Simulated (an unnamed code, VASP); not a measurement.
## Two plane-wave programs on Ti3C2

INCAR

```
SYSTEM = Ti3C2
  PREC = Accurate
  ENCUT = 520
  EDIFF = 1E-7
  ISMEAR = 0
  SIGMA = 0.1
  LREAL = .False.
  LASPH = .True.
  NELM = 80
  ALGO = Normal
  ISIF = 2
  LWAVE = .False.
  LCHARG = .False.
  GGA = PE
  NBANDS = 30
```

KPOINTS

```
Automatic mesh
0
Gamma
  6 6 6
  0 0 0
```

File POSCAR:

```
Ti3C2
1.0
    2.1583897800      1.2461469200      4.5787333900
   -2.1583897800      1.2461469200      4.5787333900
    0.0000000000     -2.4922938400      4.5787333900
Ti C
3 2
Direct
    0.4050000000      0.4050000000      0.4050000000
    0.5950000000      0.5950000000      0.5950000000
    0.0000000000      0.0000000000      0.0000000000
    0.8012999900      0.8012999900      0.8012999900
    0.1987000100      0.1987000100      0.1987000100
```

Input for the unnamed code:

```yaml
crystal:
  lattice:
    - [2.15838978, 1.24614692, 4.57873339]
    - [-2.15838978, 1.24614692, 4.57873339]
    - [0.0, -2.49229384, 4.57873339]
  atoms:
    - { symbol: Ti, position: [0.405, 0.405, 0.405] }
    - { symbol: Ti, position: [0.595, 0.595, 0.595] }
    - { symbol: Ti, position: [0.0, 0.0, 0.0] }
    - { symbol: C, position: [0.80129999, 0.80129999, 0.80129999] }
    - { symbol: C, position: [0.19870001, 0.19870001, 0.19870001] }
basis:
  ecutwfc: 420
kpoints:
  mp_grid: { grid: [6, 6, 6] }
hamiltonian:
  xc: pbe
scf:
  occupations: { method: gaussian, width: 0.1 }
  lower_state_search: "off"
output:
  forces: true
  stress: true
  eigenvalues: true
```

Change from the starting cell: species swapped into the Li3Ga2 type (R-3m, No. 166).

Alike in both runs: task single point; functional PBE; k mesh 6 × 6 × 6; occupations gaussian, width 0.1 eV; no spin polarisation.

```csv
,VASP,unnamed code
version,VASP 6.6.1,unnamed code
potentials or method,"VASP PAW PBE potentials, release 64 (Ti_sv, C)","scalar-relativistic, plane waves, PAW"
plane-wave cutoff (eV),520,420
valence electrons in the cell,44,44
```

The unnamed code gave:

```
gap on the k mesh at the Fermi level (eV)                     : none
pressure (GPa)                                                : -21.0
traceless stress, the component that is largest in VASP (GPa) : -14.03
rms of the force components (eV/Å)                            : 0.520
```

**Question.** What did VASP give for the same quantities?

**Answer.** gap on the k mesh at the Fermi level (eV): none; pressure (GPa): -21.0; traceless stress, the component that is largest in VASP (GPa): -13.99; rms of the force components (eV/Å): 0.518.

Atom by atom the forces differ by 0.002 eV/Å (rms over components). A gap of «none» marks a metal or a gap that the smearing closes.

How long it took:

- unnamed code: 4 s of wall time on 1 thread of an Intel Xeon Platinum 8259CL (Skylake/Cascade Lake), started by `dft run input.yaml --threads 1 --pin off --max-ram 2560MiB --backend cpu --events-out ev --progress --plain --runs-dir out`.

Each run was timed once on a shared host, so it is rough. A time includes anything else that the run computed. The unnamed code was a development build.
